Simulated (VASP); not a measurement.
**Al14GaN16 (a cell with a defect): single point with r2SCANh**

Al14GaN16 (a cell with a defect):

```
Ga N Al
1.0
     6.25951    0.00000    0.00000
    -3.12976    5.42090    0.00000
     0.00000    0.00000   10.03481
Ga N Al
1 16 14
Direct
  0.29339 0.28468 0.33650
  0.34188 0.15257 0.49497
  0.15206 0.34436 0.18334
  0.33919 0.15560 0.93514
  0.16705 0.32830 0.75393
  0.35484 0.66376 0.41727
  0.14305 0.81206 0.17975
  0.34275 0.67710 0.94608
  0.16812 0.81399 0.69004
  0.81177 0.15100 0.42564
  0.65616 0.35059 0.19418
  0.82112 0.16640 0.94909
  0.68097 0.33513 0.69279
  0.84450 0.66365 0.44432
  0.67031 0.84222 0.18629
  0.82924 0.66941 0.93439
  0.66866 0.83395 0.68602
  0.33529 0.16120 0.73031
  0.16991 0.32865 0.97387
  0.32981 0.68447 0.23221
  0.17966 0.81050 0.49436
  0.33836 0.66268 0.75444
  0.16610 0.83570 0.99951
  0.81663 0.17704 0.24259
  0.68465 0.32608 0.50051
  0.83348 0.16473 0.75506
  0.65455 0.33329 0.00592
  0.83486 0.67280 0.24501
  0.67379 0.83529 0.48685
  0.83675 0.66490 0.74431
  0.66950 0.83776 0.00004
```

| Quantity | Value |
| --- | --- |
| Program | VASP 6.6.1 |
| Task | single point |
| Functional | r2SCANh |
| Potentials or basis | VASP PAW PBE potentials, release 64 (Ga_d, N, Al) |
| Cutoff | 580 eV |
| k mesh | 1 × 1 × 1 |
| Occupations | fermi-dirac, width 0.01 eV |
| Spin | no spin polarisation |

The largest force is 0.419 eV/Å.

Forces in eV/Å, atoms in the order of the input:
```
Ga  -0.120  0.028  0.019
N    0.120  0.033 -0.400
N    0.044  0.036  0.231
N    0.006  0.006  0.106
N   -0.010  0.014 -0.077
N   -0.005  0.112 -0.063
N    0.027 -0.132 -0.012
N    0.019  0.036 -0.050
N    0.009 -0.025  0.032
N   -0.115 -0.070 -0.042
N    0.149  0.076 -0.047
N   -0.001 -0.065 -0.056
N    0.035  0.003 -0.002
N   -0.041 -0.007 -0.094
N   -0.033 -0.033 -0.078
N   -0.009  0.012  0.022
N    0.014 -0.027  0.082
Al  -0.044  0.034  0.024
Al  -0.031  0.008 -0.087
Al  -0.044 -0.027  0.072
Al  -0.038  0.071  0.079
Al  -0.051 -0.086  0.072
Al   0.028  0.031  0.064
Al   0.004 -0.001  0.086
Al  -0.035 -0.056  0.067
Al   0.066  0.090  0.062
Al  -0.007 -0.054 -0.002
Al   0.074 -0.017 -0.049
Al  -0.002  0.018 -0.009
Al   0.041 -0.036  0.014
Al  -0.047  0.027  0.035
```

Levels at points of the mesh, in eV from the Fermi level:
```
           k point  band 67  band 68  band 69  band 70  band 71  band 72
(0.00, 0.00, 0.00)    -0.88    -0.42    -0.28     3.33     4.53     4.61
```

Run time: 12 min on 1 thread of Intel Xeon 8481C, on a shared host, peak memory 0.59 GiB.

Caveat: the k points lie up to 1.16 Å⁻¹ apart, too coarse for converged energies, forces and pressures; the cell carries a net charge on a neutralising background, which shifts energy and pressure; the cell is charged against a uniform background, so pressure and absolute levels hang on convention; the PAW data sets were made with another functional, which shifts forces and pressure a little.
